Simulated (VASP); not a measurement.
# Ti (P6_3/mmc) in VASP: further runs

The runs below take Ti through single point, with PBE+U.

Program: VASP 6.6.1. These are calculated values, not measurements. Logs are shortened: lines on timing, memory, paths and dates and some standing lists are left out, and cuts for length are marked.

## 1. The cell of the first run

The structure is hexagonal, space group P6_3/mmc (No. 194). Conventional cell: a = 2.945 Å, b = 2.945 Å, c = 4.691 Å, α = 90.00°, β = 90.00°, γ = 120.00°. Ti (site symmetry -6m2) has 12 Ti at 2.90 to 2.95 Å within 3.8 Å.

## 2. Single point, PBE+U

The input, INCAR:

```
SYSTEM = Ti
ALGO = Normal ; EDIFF = 1E-6
ENCUT = 500 ; GGA = PE
GGA_COMPAT = .False. ; ISIF = 2
ISMEAR = -1 ; LASPH = .True.
LCHARG = .True. ; LDAU = .True.
LDAUJ = 0 ; LDAUL = 2
LDAUPRINT = 1 ; LDAUTYPE = 2
LDAUU = 2 ; LELF = .True.
LMAXMIX = 4 ; LREAL = .False.
LVHAR = .True. ; LWAVE = .False.
NBANDS = 19 ; NELM = 200
PREC = Accurate ; SIGMA = 0.1
```

The input, KPOINTS:

```
k-points
0
Gamma
  6 6 4
  0 0 0
```

The input, POSCAR:

```
Ti
1.0
    2.9451146017      0.0000000000      0.0000000000
   -1.4725573008      2.5505440621      0.0000000000
    0.0000000000      0.0000000000      4.6914939780
Ti
2
Direct
    0.5472591154      0.5790659921      0.0401164183
    0.8805924488      0.2457326587      0.5401164183
```

Potentials or basis: VASP PAW PBE potentials, release 64 (Ti_sv).

Launch:

```
$ cat potpaw_PBE.64/Ti_sv/POTCAR > POTCAR
$ mpirun -np 1 vasp_std > vasp.out
```

OUTCAR:

```text
SYSTEM = Ti
   EDIFF = 1E-6
   ENCUT = 500
   GGA = PE
   ISIF = 2
   ISMEAR = -1
   LASPH = .True.
   LREAL = .False.
   NELM = 200
   PREC = Accurate

 ion  position               nearest neighbor table
   1  0.547  0.579  0.040-   2 2.90   2 2.90   2 2.90   2 2.90   2 2.90   2 2.90
   2  0.881  0.246  0.540-   1 2.90   1 2.90   1 2.90   1 2.90   1 2.90   1 2.90

  LATTYP: Found a hexagonal cell.
 ALAT       =     2.9451146017
 C/A-ratio  =     1.5929750154

  Lattice vectors:

 A1 = (   2.9451146017,   0.0000000000,   0.0000000000)
 A2 = (  -1.4725573008,   2.5505440621,   0.0000000000)
 A3 = (   0.0000000000,   0.0000000000,   4.6914939780)

Analysis of symmetry for initial positions (statically):
=====================================================================
 Subroutine PRICEL returns:
 Original cell was already a primitive cell.

 Routine SETGRP: Setting up the symmetry group for a
 hexagonal supercell.

 Subroutine GETGRP returns: Found 24 space group operations
 (whereof  1 operations were pure point group operations)
 out of a pool of 24 trial point group operations.

The static configuration has the point symmetry C_1 .
 The point group associated with its full space group is D_6h.

Analysis of symmetry for dynamics (positions and initial velocities):
=====================================================================
 Subroutine PRICEL returns:
 Original cell was already a primitive cell.

 Routine SETGRP: Setting up the symmetry group for a
 hexagonal supercell.

 Subroutine GETGRP returns: Found 24 space group operations
 (whereof  1 operations were pure point group operations)
 out of a pool of 24 trial point group operations.

The dynamic configuration has the point symmetry C_1 .
 The point group associated with its full space group is D_6h.

 Subroutine INISYM returns: Found 24 space group operations
 (whereof  1 operations are pure point group operations),
 and found     1 'primitive' translations

----------------------------------------------------------------------------------------

                                     Primitive cell

  volume of cell :      35.2408

  direct lattice vectors                    reciprocal lattice vectors
     2.945114602  0.000000000  0.000000000     0.339545361  0.196036605  0.000000000
    -1.472557301  2.550544062  0.000000000     0.000000000  0.392073211  0.000000000
     0.000000000  0.000000000  4.691493978     0.000000000  0.000000000  0.213151718

  length of vectors
     2.945114602  2.945114602  4.691493978     0.392073211  0.392073211  0.213151718

  position of ions in fractional coordinates (direct lattice)
     0.547259115  0.579065992  0.040116418
     0.880592449  0.245732659  0.540116418

  ion indices of the primitive-cell ions
   primitive index   ion index
                 1           1
                 2           2

----------------------------------------------------------------------------------------

 KPOINTS: k-points

Automatic generation of k-mesh.
 Grid dimensions read from file:
 generate k-points for:    6    6    4

 Generating k-lattice:

  Cartesian coordinates                     Fractional coordinates (reciprocal lattice)
     0.056590893  0.032672768  0.000000000     0.166666667  0.000000000  0.000000000
     0.000000000  0.065345535  0.000000000     0.000000000  0.166666667  0.000000000
     0.000000000  0.000000000  0.053287929     0.000000000  0.000000000  0.250000000

  Length of vectors
     0.065345535  0.065345535  0.053287929

  Shift w.r.t. Gamma in fractional coordinates (k-lattice)
     0.000000000  0.000000000  0.000000000

 Subroutine IBZKPT returns following result:
 ===========================================

 Found     21 irreducible k-points:

 Following reciprocal coordinates:
            Coordinates               Weight
  0.000000  0.000000  0.000000      1.000000
[... 32 lines left out ...]
   ISPIN  =      1    spin polarized calculation?
   LNONCOLLINEAR =      F non collinear calculations
   LSORBIT =      F    spin-orbit coupling
   LASPH  =      T    aspherical Exc in radial PAW
   ENCUT  =  500.0 eV  36.75 Ry    6.06 a.u.   5.37  5.37  8.55*2*pi/ulx,y,z
   NELM   =    200;   NELMIN=  2; NELMDL= -5     # of ELM steps
   EDIFF  = 0.1E-05   stopping-criterion for ELM
   LREAL  =      F    real-space projection
   EDIFFG = 0.1E-04   stopping-criterion for IOM
   NSW    =      0    number of steps for IOM
   IBRION =     -1    ionic relax: 0-MD 1-quasi-New 2-CG
   NFREE  =      0    steps in history (QN), initial steepest desc. (CG)
   ISIF   =      2    stress and relaxation
   ISYM   =      2    0-nonsym 1-usesym 2-fastsym
   POTIM  = 0.5000    time-step for ionic-motion
   TEBEG  =    0.0;   TEEND  =   0.0 temperature during run
   PSTRESS=    0.0 pullay stress
   NELECT =      24.0000    total number of electrons
   NUPDOWN=      -1.0000    fix difference up-down
   EMIN   =  10.00;   EMAX   =-10.00  energy-range for DOS
   EFERMI =   0.00;   METHOD = LEGACY
   ISMEAR =    -1;   SIGMA  =   0.10  broadening in eV -4-tet -1-fermi 0-gaus
   EFERMI_NEDOS =   21; number of points for ismear=-14 and -15
   IALGO  =     38    algorithm
   IMIX   =      4    mixing-type and parameters
     AMIX     =   0.40;   BMIX     =  1.00
     AMIX_MAG =   1.60;   BMIX_MAG =  1.00
  volume/ion in A,a.u.               =      17.62       118.91
  Fermi-wavevector in a.u.,A,eV,Ry     =   1.440334  2.721836 28.226126  2.074562
  Thomas-Fermi vector in A             =   2.559090
   LORBIT       =      0    0 simple, 1 ext, 2 COOP (PROOUT), +10 PAW based schemes
 LDA+U is selected, type is set to LDAUTYPE =  2
   angular momentum for each species LDAUL =     2
   U (eV)           for each species LDAUU =   2.0
   J (eV)           for each species LDAUJ =   0.0
   GGA     = PE    functional components
   LHFCALC =     F    Hartree Fock is set to
   AEXX    =    0.0000 exact exchange contribution
   IVDW    =     0    specifies the selected vdW correction
   LEPSILON=     F    determine dielectric tensor
   LRPA    =     F    only Hartree local field effects (RPA)
 non-spin polarized calculation
  energy-cutoff  :      500.00
  volume of cell :       35.24
 maximum number of plane-waves:       911
 NGX is ok and might be reduce to    24

atom =   1  type =  1  l = 2

 onsite density matrix

spin component  1

  0.1917  0.0000 -0.0000 -0.0000 -0.0000
  0.0000  0.1503 -0.0000  0.0000  0.0000
 -0.0000 -0.0000  0.2202 -0.0000 -0.0000
 -0.0000  0.0000 -0.0000  0.1503  0.0000
 -0.0000  0.0000 -0.0000  0.0000  0.1917

spin component  2

  0.1917  0.0000 -0.0000 -0.0000 -0.0000
  0.0000  0.1503 -0.0000  0.0000  0.0000
 -0.0000 -0.0000  0.2202 -0.0000 -0.0000
 -0.0000  0.0000 -0.0000  0.1503  0.0000
 -0.0000  0.0000 -0.0000  0.0000  0.1917

 occupancies and eigenvectors

  o =  0.1503  v = -0.0000  0.8653  0.0000 -0.5012  0.0000  0.0000  0.0000  0.0000  0.0000  0.0000      0.0000  0.0000  0.0000  0.0000  0.0000  0.0000  0.0000  0.0000  0.0000  0.0000
  o =  0.1503  v =  0.0000  0.0000  0.0000  0.0000  0.0000 -0.0000  0.8653  0.0000 -0.5012  0.0000      0.0000  0.0000  0.0000  0.0000  0.0000  0.0000  0.0000  0.0000  0.0000  0.0000
  o =  0.1503  v = -0.0000  0.5012  0.0000  0.8653  0.0000  0.0000  0.0000  0.0000  0.0000  0.0000      0.0000  0.0000  0.0000  0.0000  0.0000  0.0000  0.0000  0.0000  0.0000  0.0000
  o =  0.1503  v =  0.0000  0.0000  0.0000  0.0000  0.0000 -0.0000  0.5012  0.0000  0.8653  0.0000      0.0000  0.0000  0.0000  0.0000  0.0000  0.0000  0.0000  0.0000  0.0000  0.0000
  o =  0.1917  v =  0.0000  0.0000  0.0000  0.0000  0.0000 -0.9967  0.0000 -0.0000 -0.0000 -0.0811      0.0000  0.0000  0.0000  0.0000  0.0000  0.0000  0.0000  0.0000  0.0000  0.0000
  o =  0.1917  v = -0.9967  0.0000 -0.0000 -0.0000 -0.0811  0.0000  0.0000  0.0000  0.0000  0.0000      0.0000  0.0000  0.0000  0.0000  0.0000  0.0000  0.0000  0.0000  0.0000  0.0000
  o =  0.1917  v = -0.0811 -0.0000  0.0000  0.0000  0.9967  0.0000  0.0000  0.0000  0.0000  0.0000      0.0000  0.0000  0.0000  0.0000  0.0000  0.0000  0.0000  0.0000  0.0000  0.0000
  o =  0.1917  v =  0.0000  0.0000  0.0000  0.0000  0.0000 -0.0811 -0.0000  0.0000  0.0000  0.9967      0.0000  0.0000  0.0000  0.0000  0.0000  0.0000  0.0000  0.0000  0.0000  0.0000
  o =  0.2202  v =  0.0000  0.0000  0.0000  0.0000  0.0000 -0.0000 -0.0000  1.0000 -0.0000 -0.0000      0.0000  0.0000  0.0000  0.0000  0.0000  0.0000  0.0000  0.0000  0.0000  0.0000
  o =  0.2202  v = -0.0000 -0.0000  1.0000 -0.0000 -0.0000  0.0000  0.0000  0.0000  0.0000  0.0000      0.0000  0.0000  0.0000  0.0000  0.0000  0.0000  0.0000  0.0000  0.0000  0.0000

atom =   2  type =  1  l = 2

 onsite density matrix

spin component  1

  0.1917  0.0000 -0.0000 -0.0000 -0.0000
  0.0000  0.1503 -0.0000  0.0000 -0.0000
 -0.0000 -0.0000  0.2202  0.0000 -0.0000
 -0.0000  0.0000  0.0000  0.1503  0.0000
 -0.0000 -0.0000 -0.0000  0.0000  0.1917

spin component  2

  0.1917  0.0000 -0.0000 -0.0000 -0.0000
  0.0000  0.1503 -0.0000  0.0000 -0.0000
 -0.0000 -0.0000  0.2202  0.0000 -0.0000
 -0.0000  0.0000  0.0000  0.1503  0.0000
 -0.0000 -0.0000 -0.0000  0.0000  0.1917

 occupancies and eigenvectors

  o =  0.1503  v = -0.0000  0.8653  0.0000 -0.5012  0.0000  0.0000  0.0000  0.0000  0.0000  0.0000      0.0000  0.0000  0.0000  0.0000  0.0000  0.0000  0.0000  0.0000  0.0000  0.0000
  o =  0.1503  v =  0.0000  0.0000  0.0000  0.0000  0.0000 -0.0000  0.8653  0.0000 -0.5012  0.0000      0.0000  0.0000  0.0000  0.0000  0.0000  0.0000  0.0000  0.0000  0.0000  0.0000
  o =  0.1503  v = -0.0000  0.5012  0.0000  0.8653  0.0000  0.0000  0.0000  0.0000  0.0000  0.0000      0.0000  0.0000  0.0000  0.0000  0.0000  0.0000  0.0000  0.0000  0.0000  0.0000
  o =  0.1503  v =  0.0000  0.0000  0.0000  0.0000  0.0000 -0.0000  0.5012  0.0000  0.8653  0.0000      0.0000  0.0000  0.0000  0.0000  0.0000  0.0000  0.0000  0.0000  0.0000  0.0000
  o =  0.1917  v =  0.0000  0.0000  0.0000  0.0000  0.0000 -0.9991  0.0000 -0.0000  0.0000 -0.0428      0.0000  0.0000  0.0000  0.0000  0.0000  0.0000  0.0000  0.0000  0.0000  0.0000
  o =  0.1917  v = -0.9991  0.0000 -0.0000  0.0000 -0.0428  0.0000  0.0000  0.0000  0.0000  0.0000      0.0000  0.0000  0.0000  0.0000  0.0000  0.0000  0.0000  0.0000  0.0000  0.0000
  o =  0.1917  v = -0.0428 -0.0000  0.0000 -0.0000  0.9991  0.0000  0.0000  0.0000  0.0000  0.0000      0.0000  0.0000  0.0000  0.0000  0.0000  0.0000  0.0000  0.0000  0.0000  0.0000
  o =  0.1917  v =  0.0000  0.0000  0.0000  0.0000  0.0000 -0.0428 -0.0000  0.0000 -0.0000  0.9991      0.0000  0.0000  0.0000  0.0000  0.0000  0.0000  0.0000  0.0000  0.0000  0.0000
  o =  0.2202  v =  0.0000  0.0000  0.0000  0.0000  0.0000 -0.0000 -0.0000  1.0000  0.0000 -0.0000      0.0000  0.0000  0.0000  0.0000  0.0000  0.0000  0.0000  0.0000  0.0000  0.0000
  o =  0.2202  v = -0.0000 -0.0000  1.0000  0.0000 -0.0000  0.0000  0.0000  0.0000  0.0000  0.0000      0.0000  0.0000  0.0000  0.0000  0.0000  0.0000  0.0000  0.0000  0.0000  0.0000

 number of electron      23.9999999 magnetization

 Free energy of the ion-electron system (eV)
  ---------------------------------------------------
  ext. energy  EPLUGINS =         0.00000000
  ---------------------------------------------------
  free energy    TOTEN  =       -12.69750859 eV

  energy without entropy =      -12.61790280  energy(sigma->0) =      -12.65770570

 E-fermi :   8.4582     XC(G=0): -11.4620

 val. band max:        8.3929984679   @ k =   0.0000   0.0000   0.2500
 cond. band min:       8.4785535588   @ k =   0.1667   0.0000   0.0000
 fundamental gap:      0.0855550909
 Fermi energy:         8.4581926855

 k-point     1 :       0.0000    0.0000    0.0000
  band No.  band energies     occupation
      1     -49.0002      2.00000
      2     -48.8764      2.00000
      3     -25.5253      2.00000
      4     -24.9423      2.00000
      5     -24.9423      2.00000
      6     -24.8700      2.00000
[... 439 lines left out ...]
      6     -25.2005      2.00000
[... 11 lines left out ...]
     18      11.6160      0.00000
     19      14.9663      0.00000

------------------------ aborting loop because EDIFF is reached ----------------------------------------

  FORCE on cell =-STRESS in cart. coord.  units (eV):
  Direction    XX          YY          ZZ          XY          YZ          ZX
  --------------------------------------------------------------------------------------
  -------------------------------------------------------------------------------------
  Total        0.5828486      0.5828486      0.6871743      0.0000000      0.0000000      0.0000000
  in kB       26.4984293     26.4984293     31.2414564      0.0000000      0.0000000      0.0000000
  external PRESSURE =      28.0794384 kB  Pullay stress =       0.0000000 kB

 VOLUME and BASIS-vectors are now :
 -----------------------------------------------------------------------------
  energy-cutoff  :      500.00
  volume of cell :       35.24
      direct lattice vectors                 reciprocal lattice vectors
     2.945114602  0.000000000  0.000000000     0.339545361  0.196036605  0.000000000
    -1.472557301  2.550544062  0.000000000     0.000000000  0.392073211  0.000000000
     0.000000000  0.000000000  4.691493978     0.000000000  0.000000000  0.213151718

 POSITION                                       TOTAL-FORCE (eV/Angst)
 -----------------------------------------------------------------------------------
      0.75903      1.47693      0.18821         0.000000     -0.000000      0.000000
      2.23159      0.62675      2.53395        -0.000000      0.000000      0.000000
 -----------------------------------------------------------------------------------
    total drift:                               -0.000030      0.000016     -0.000047

  FREE ENERGIE OF THE ION-ELECTRON SYSTEM (eV)
  ---------------------------------------------------
  free  energy   TOTEN  =       -12.6975085949 eV

  energy  without entropy=      -12.6179027998  energy(sigma->0) =      -12.65770570
```

Wall time 12 s (1 thread of Intel Xeon 8259CL, shared host); peak memory 0.15 GiB.

Results:

```
Free energy            : -12.6975 eV
Pressure               : 2.8 GPa
Band gap on the k mesh : zero (bands 12 and 13 overlap by 1.14 eV)
```

Stress tensor (GPa, compression positive):
```
2.65 0.00 0.00
0.00 2.65 0.00
0.00 0.00 3.12
```

Eigenvalues of the final occupation matrices:
| site | spin | trace | eigenvalues |
| --- | --- | --- | --- |
| site 1 d | 1 | 0.90 | 0.15 0.15 0.19 0.19 0.22 |
| site 1 d | 2 | 0.90 | 0.15 0.15 0.19 0.19 0.22 |
| site 2 d | 1 | 0.90 | 0.15 0.15 0.19 0.19 0.22 |
| site 2 d | 2 | 0.90 | 0.15 0.15 0.19 0.19 0.22 |

Caveat: the k points lie up to 0.41 Å⁻¹ apart, too coarse for converged energies and pressures of a metal; U without spin polarisation on a metal has little footing; the U is typed as a test and isn't derived for this compound.

[end of part 1 of 2]

The gap in the log of VASP goes by the Fermi energy; the results here count the filled bands.